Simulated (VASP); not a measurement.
TeAs2:

```xyz
6
Lattice="-3.5384 3.6113 2.9205 3.6030 -3.6337 3.0256 3.4840 3.5793 -2.9476" Properties=species:S:1:pos:R:3 pbc="T T T"
Te   -0.0250    3.6081    1.4784
Te    0.0467   -0.0437    0.0142
As    1.7866    0.0084    2.2342
As    1.7579    3.5183   -0.7904
As    3.6000    1.7998    0.7373
As    0.0549    1.7481    3.7096
```

Base run:

```yaml
Program: VASP 6.6.1
Functional: PBE
Potentials_or_basis: VASP PAW PBE potentials, release 64 (Te, As)
Cutoff: 520 eV
k_mesh: 4 × 4 × 4
Occupations: gaussian, width 0.1 eV
Spin: no spin polarisation
```

Its results: band gap on the k mesh zero (band 16 reaches 5.70 eV, above the bottom of band 17 at 5.16 eV); pressure -2.3 GPa; largest force 0.502 eV/Å.

Task: The run is repeated on the same cell with these changes: k mesh from 4 × 4 × 4 to 2 × 2 × 2. What comes out?

Result: Band gap on the k mesh zero (band 16 reaches 5.56 eV, above the bottom of band 17 at 5.18 eV); pressure -1.5 GPa; largest force 1.374 eV/Å.

Caveats: some runs use coarse meshes; spin-orbit coupling is left out, which moves the levels of the heavy elements; forces of over 1 eV/Å act on the atoms, so gaps and moduli don't describe the material at rest (some runs).

Time and hardware: of two timed runs behind this (PBE single point; inputs of 6 atoms), the shorter took 42 s of wall time and the longer 1.9 min, on one MPI rank of Intel Xeon Platinum 8559C (Emerald Rapids). Launch command: `mpirun -np 1 vasp_std > vasp.out`. The hosts were shared with other jobs, which can slow a run.
